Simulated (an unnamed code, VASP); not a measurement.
# Hg in VASP and in the unnamed code

```xyz
1
Lattice="0.0000 2.1639 2.1639 2.1639 0.0000 2.1639 2.1639 2.1639 0.0000" Properties=species:S:1:pos:R:3 pbc="T T T"
Hg    0.0000    0.0000    0.0000
```

Alike in both runs: task single point; functional LDA; k mesh 14 × 14 × 14; occupations fermi-dirac, width 0.1 eV; no spin polarisation.

|  | VASP | unnamed code |
| --- | --- | --- |
| version | VASP 6.6.1 | unnamed code |
| potentials or method | VASP PAW LDA potentials, release 64 (Hg), cutoff 520 eV | plane waves (420 eV) with PAW, scalar-relativistic |
| valence electrons in the cell | 12 | 20 |

The unnamed code gave:

| Item | Value |
| --- | --- |
| pressure (GPa) | 5.6 |

Question: Estimate VASP's values.

Answer: Pressure (GPa): 6.6.

LDA's correlation is that of Perdew and Zunger in VASP and of Perdew and Wang (1992) in the unnamed code. VASP's potentials hold 12 valence electrons a cell and the unnamed code's 20, so a difference there can come from the potentials and not from the codes.

Neither program's run includes spin-orbit coupling.

Time and hardware:

|  | VASP | unnamed code |
| --- | --- | --- |
| wall time | not given | 1.2 s |
| run on | 1 core | 2 threads |
| processor | Intel Xeon 6975P-C | Arm Neoverse V1 |
| launch command | `mpirun -np 1 vasp_std > vasp.out` | `dft run input.yaml --threads 2 --pin off --max-ram 5120MiB --backend cpu --events-out ev --progress --plain --runs-dir out` |

Each run was timed once on a host shared with other jobs, which can slow it. A run may also have computed things that aren't shown. The unnamed code was a development build. These times show the scale of the cost.
